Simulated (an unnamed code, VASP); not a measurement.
## Two plane-wave programs on AlN

```xyz
4
Lattice="3.1110 0.0000 0.0000 -1.5555 2.6942 0.0000 0.0000 0.0000 4.9780" Properties=species:S:1:pos:R:3 pbc="T T T"
Al    0.0000    1.7961    0.0000
Al    1.5555    0.8981    2.4890
N     0.0000    2.3961    1.9165
N     1.5555    0.8981    4.4055
```

Alike in both runs: task single point; functional r2SCAN; k mesh 12 × 12 × 6; occupations gaussian, width 0.05 eV; no spin polarisation.

```csv
,VASP,unnamed code
version,VASP 6.6.1,unnamed code
potentials or method,"VASP PAW PBE potentials, release 64 (Al, N)","scalar-relativistic, plane waves, PAW"
plane-wave cutoff (eV),520,500
valence electrons in the cell,16,16
```

VASP gave:

| Item | Value |
| --- | --- |
| gap on the k mesh at the Fermi level (eV) | 4.25 |
| least direct gap on the mesh (eV) | 4.25 |
| rms of the force components (eV/Å) | 14.451 |

Question: Estimate the unnamed code's values.

Answer: gap on the k mesh at the Fermi level (eV): 4.25; least direct gap on the mesh (eV): 4.25; rms of the force components (eV/Å): 14.733.

VASP's potentials were made for PBE, not for r2SCAN. Atom by atom the forces differ by 0.283 eV/Å (rms over components).

How long it took:

- unnamed code: 22 s of wall time on 1 thread of an Intel Xeon Platinum 8259CL (Skylake/Cascade Lake), started by `dft run input.yaml --threads 1 --pin off --max-ram 2560MiB --backend cpu --events-out ev --progress --plain --runs-dir out`.

Each time is that of a single run on a shared host, so it is rough. A run may also have computed things that aren't shown. The unnamed code was a development build. These times show the scale of the cost.
